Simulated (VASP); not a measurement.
The system is RbCl.

```
CELL_PARAMETERS angstrom
0.00000 3.29568 3.29568
3.29568 0.00000 3.29568
3.29568 3.29568 0.00000
ATOMIC_POSITIONS crystal
Rb 0.00000 0.00000 0.00000
Cl 0.50000 0.50000 0.50000
```

This cell differs from its parent crystal: volume scaled by 1.02.

Base run:

```yaml
Program: VASP 6.6.1
Functional: PBEsol
Potentials_or_basis: VASP PAW PBE potentials, release 64 (Rb_sv, Cl)
Cutoff: 500 eV
k_mesh: 7 × 7 × 7
Occupations: fermi-dirac, width 0.05 eV
Spin: no spin polarisation
```

Its results: band gap on the k mesh 4.83 eV, direct; pressure -0.3 GPa.

Task: The run is repeated on the same cell with these changes: dispersion from none to D3(BJ). What comes out?

Result: Band gap on the k mesh 4.83 eV, direct; pressure -1.2 GPa.

Dispersion adds attraction, which lowers the pressure at fixed volume and, as a term added to the energy, leaves the levels alone.

Caveats: the PAW data sets were made with another functional, which shifts forces and pressure a little.

A k mesh can miss the band edges.

Wall times with 2 atoms in the input: PBEsol single point, 14 s on one MPI rank of AMD EPYC 9R45 (Zen 5); PBEsol+D3(BJ) single point, 55 s on one MPI rank of AMD EPYC 7R13. Launch command: `mpirun -np 1 vasp_std > vasp.out`. Each time covers all that its run computed. The hosts were shared with other jobs, which can slow a run.
